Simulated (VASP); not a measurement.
# Ca (Im-3m) in VASP: further runs

The runs below take Ca through single point, with PBE.

All numbers are computed with VASP 6.6.1; they aren't measurements. Logs are shortened: lines on timing, memory, paths and dates and some standing lists are left out, and cuts for length are marked.

### Step 1. The cell of the first run

It takes space group Im-3m (No. 229, cubic). The conventional cell has a = 4.429 Å, b = 4.429 Å, c = 4.429 Å, α = 90.00°, β = 90.00°, γ = 90.00°. Within 5.0 Å of Ca (site symmetry m-3m) lie 14 Ca at 3.84 to 4.43 Å.

This isn't the form of Ca at room conditions, which is fcc.

### Step 2. Single point, PBE

INCAR reads:

```
SYSTEM = Ca
PREC = Accurate
ENCUT = 520
EDIFF = 1E-6
ISMEAR = 0
SIGMA = 0.05
LREAL = .FALSE.
LASPH = .TRUE.
NELM = 100
ALGO = Normal
ISIF = 2
LWAVE = .FALSE.
LCHARG = .FALSE.
GGA = PE
NBANDS = 11
```

KPOINTS reads:

```
regular mesh
0
G
  6 6 6
  0 0 0
```

POSCAR reads:

```
Ca
1.0
   -2.2144248414      2.2144248414      2.2144248414
    2.2144248414     -2.2144248414      2.2144248414
    2.2144248414      2.2144248414     -2.2144248414
Ca
1
Direct
    0.0000000000      0.0000000000      0.0000000000
```

Potentials or basis: VASP PAW PBE potentials, release 64 (Ca_sv).

Started as:

```console
cat potpaw_PBE.64/Ca_sv/POTCAR > POTCAR
mpirun -np 1 vasp_std > vasp.out
```

OUTCAR:

```text
SYSTEM = Ca
   PREC = Accurate
   ENCUT = 520
   EDIFF = 1E-6
   ISMEAR = 0
   LREAL = .FALSE.
   LASPH = .TRUE.
   NELM = 100
   ISIF = 2
   GGA = PE

 ion  position               nearest neighbor table
   1  0.000  0.000  0.000-

  LATTYP: Found a body centered cubic cell.
 ALAT       =     4.4288496828

  Lattice vectors:

 A1 = (  -2.2144248414,   2.2144248414,   2.2144248414)
 A2 = (   2.2144248414,  -2.2144248414,   2.2144248414)
 A3 = (   2.2144248414,   2.2144248414,  -2.2144248414)

Analysis of symmetry for initial positions (statically):
=====================================================================
 Subroutine PRICEL returns:
 Original cell was already a primitive cell.

 Routine SETGRP: Setting up the symmetry group for a
 body centered cubic supercell.

 Subroutine GETGRP returns: Found 48 space group operations
 (whereof 48 operations were pure point group operations)
 out of a pool of 48 trial point group operations.

The static configuration has the point symmetry O_h .

Analysis of symmetry for dynamics (positions and initial velocities):
=====================================================================
 Subroutine PRICEL returns:
 Original cell was already a primitive cell.

 Routine SETGRP: Setting up the symmetry group for a
 body centered cubic supercell.

 Subroutine GETGRP returns: Found 48 space group operations
 (whereof 48 operations were pure point group operations)
 out of a pool of 48 trial point group operations.

The dynamic configuration has the point symmetry O_h .

 Subroutine INISYM returns: Found 48 space group operations
 (whereof 48 operations are pure point group operations),
 and found     1 'primitive' translations

----------------------------------------------------------------------------------------

                                     Primitive cell

  volume of cell :      43.4353

  direct lattice vectors                    reciprocal lattice vectors
    -2.214424841  2.214424841  2.214424841     0.000000000  0.225792265  0.225792265
     2.214424841 -2.214424841  2.214424841     0.225792265  0.000000000  0.225792265
     2.214424841  2.214424841 -2.214424841     0.225792265  0.225792265  0.000000000

  length of vectors
     3.835496335  3.835496335  3.835496335     0.319318483  0.319318483  0.319318483

[... 72 lines left out ...]
   NSW    =      0    number of steps for IOM
   IBRION =     -1    ionic relax: 0-MD 1-quasi-New 2-CG
   NFREE  =      0    steps in history (QN), initial steepest desc. (CG)
   ISIF   =      2    stress and relaxation
   ISYM   =      2    0-nonsym 1-usesym 2-fastsym
   POTIM  = 0.5000    time-step for ionic-motion
   TEBEG  =    0.0;   TEEND  =   0.0 temperature during run
   PSTRESS=    0.0 pullay stress
   NELECT =      10.0000    total number of electrons
   NUPDOWN=      -1.0000    fix difference up-down
   EMIN   =  10.00;   EMAX   =-10.00  energy-range for DOS
   EFERMI =   0.00;   METHOD = LEGACY
   ISMEAR =     0;   SIGMA  =   0.05  broadening in eV -4-tet -1-fermi 0-gaus
   EFERMI_NEDOS =   21; number of points for ismear=-14 and -15
   IALGO  =     38    algorithm
   IMIX   =      4    mixing-type and parameters
     AMIX     =   0.40;   BMIX     =  1.00
     AMIX_MAG =   1.60;   BMIX_MAG =  1.00
  volume/ion in A,a.u.               =      43.44       293.12
  Fermi-wavevector in a.u.,A,eV,Ry     =   1.003369  1.896092 13.697649  1.006749
  Thomas-Fermi vector in A             =   2.135916
   LORBIT       =      0    0 simple, 1 ext, 2 COOP (PROOUT), +10 PAW based schemes
   GGA     = PE    functional components
   LHFCALC =     F    Hartree Fock is set to
   AEXX    =    0.0000 exact exchange contribution
   IVDW    =     0    specifies the selected vdW correction
   LEPSILON=     F    determine dielectric tensor
   LRPA    =     F    only Hartree local field effects (RPA)
 non-spin polarized calculation
 Gauss-broadening in eV      SIGMA  =   0.05
  energy-cutoff  :      520.00
  volume of cell :       43.44
 maximum number of plane-waves:      1182
 NGX is ok and might be reduce to    30

 number of electron      10.0000002 magnetization

 Free energy of the ion-electron system (eV)
  ---------------------------------------------------
  ext. energy  EPLUGINS =         0.00000000
  ---------------------------------------------------
  free energy    TOTEN  =        -1.90728999 eV

  energy without entropy =       -1.90472446  energy(sigma->0) =       -1.90600722

 E-fermi :   1.8986     XC(G=0):  -7.6500

 val. band max:        1.8503434920   @ k =   0.5000   0.5000   0.1667
 cond. band min:       1.9114128159   @ k =   0.5000   0.5000   0.3333
 fundamental gap:      0.0610693239
 Fermi energy:         1.8986475966

 k-point     1 :       0.0000    0.0000    0.0000
  band No.  band energies     occupation
      1     -40.2593      2.00000
      2     -21.1763      2.00000
      3     -21.1763      2.00000
      4     -21.1763      2.00000
      5      -2.1245      2.00000
      6       4.1337      0.00000
      7       4.1337      0.00000
      8       4.1337      0.00000
      9       5.1575      0.00000
     10       5.1575      0.00000
     11      11.9505      0.00000
[... 197 lines left out ...]
 k-point    16 :       0.5000    0.5000    0.5000
  band No.  band energies     occupation
      1     -40.2364      2.00000
      2     -21.2675      2.00000
      3     -21.2675      2.00000
      4     -21.2675      2.00000
      5       1.9671      0.05285
      6       1.9671      0.05285
      7       5.6997      0.00000
      8       5.6997      0.00000
      9       5.6997      0.00000
     10       5.9279      0.00000
     11       5.9279      0.00000

------------------------ aborting loop because EDIFF is reached ----------------------------------------

  FORCE on cell =-STRESS in cart. coord.  units (eV):
  Direction    XX          YY          ZZ          XY          YZ          ZX
  --------------------------------------------------------------------------------------
  -------------------------------------------------------------------------------------
  Total       -0.0892358     -0.0892358     -0.0892358     -0.0000000     -0.0000000     -0.0000000
  in kB       -3.2915979     -3.2915979     -3.2915979     -0.0000000     -0.0000000     -0.0000000
  external PRESSURE =      -3.2915979 kB  Pullay stress =       0.0000000 kB

 VOLUME and BASIS-vectors are now :
 -----------------------------------------------------------------------------
  energy-cutoff  :      520.00
  volume of cell :       43.44
      direct lattice vectors                 reciprocal lattice vectors
    -2.214424841  2.214424841  2.214424841     0.000000000  0.225792265  0.225792265
     2.214424841 -2.214424841  2.214424841     0.225792265  0.000000000  0.225792265
     2.214424841  2.214424841 -2.214424841     0.225792265  0.225792265  0.000000000

 POSITION                                       TOTAL-FORCE (eV/Angst)
 -----------------------------------------------------------------------------------
      0.00000      0.00000      0.00000         0.000000      0.000000      0.000000
 -----------------------------------------------------------------------------------
    total drift:                               -0.000000     -0.000000      0.000000

  FREE ENERGIE OF THE ION-ELECTRON SYSTEM (eV)
  ---------------------------------------------------
  free  energy   TOTEN  =        -1.9072899910 eV

  energy  without entropy=       -1.9047244564  energy(sigma->0) =       -1.90600722
```

stdout:

```text
POSCAR found type information on POSCAR Ca
 POSCAR found :  1 types and       1 ions
 scaLAPACK will be used
 LDA part: xc-table for (Slater+PW92), standard interpolation
 POSCAR, INCAR and KPOINTS ok, starting setup
 FFT: planning ... GRIDC
 FFT: planning ... GRID_SOFT
 FFT: planning ... GRID
 WAVECAR not read
 entering main loop
```

Wall time 7.1 s (1 thread of Intel Xeon 6975P-C (Granite Rapids), shared host); peak memory 0.16 GiB.

What came out:

```yaml
Free_energy: -1.9073 eV
Pressure: -0.3 GPa
Band_gap_on_the_k_mesh: zero (bands 5 and 6 overlap by 0.22 eV)
```

### Step 3. Single point, PBE (42.51 Å³/atom)

This run uses another cell than the first one, of 42.51 Å³/atom.

INCAR reads:

```
PREC = Accurate
ENCUT = 520
EDIFF = 1E-6
ISMEAR = 0
SIGMA = 0.05
LREAL = F
LASPH = T
NELM = 100
ALGO = Normal
ISIF = 2
LWAVE = F
LCHARG = F
GGA = PE
NBANDS = 11
```

KPOINTS reads:

```
regular mesh
0
Gamma
  6 6 6
```

POSCAR reads:

```
Ca
1.0
   -2.1985937132      2.1985937132      2.1985937132
    2.1985937132     -2.1985937132      2.1985937132
    2.1985937132      2.1985937132     -2.1985937132
Ca
1
Direct
    0.0000000000      0.0000000000      0.0000000000
```

Potentials or basis: VASP PAW PBE potentials, release 64 (Ca_sv).

Started as:

```console
cat potpaw_PBE.64/Ca_sv/POTCAR > POTCAR
mpirun -np 1 vasp_std > vasp.out
```

Run time: 5.6 s. Hardware: 1 thread of Intel Xeon 6975P-C (Granite Rapids), shared host; peak memory 0.15 GiB.

The run converged. Its results:

| Property | Result |
| --- | --- |
| Free energy | -1.9081 eV |
| Pressure | 0.0 GPa |
| Band gap on the k mesh | zero (bands 5 and 6 overlap by 0.21 eV) |

Levels at points of the mesh, in eV from the Fermi level:
| k point | band 3 | band 4 | band 5 | band 6 | band 7 | band 8 |
| --- | --- | --- | --- | --- | --- | --- |
| (0.00, 0.00, 0.00) | -23.01 | -23.01 | -4.06 | 2.27 | 2.27 | 2.27 |
| (0.50, 0.00, 0.00) | -23.06 | -23.01 | -0.91 | -0.04 | 1.32 | 3.22 |
| (0.50, 0.50, 0.50) | -23.11 | -23.11 | 0.05 | 0.05 | 3.89 | 3.89 |

The gap in the log of VASP goes by the Fermi energy; the results here count the filled bands.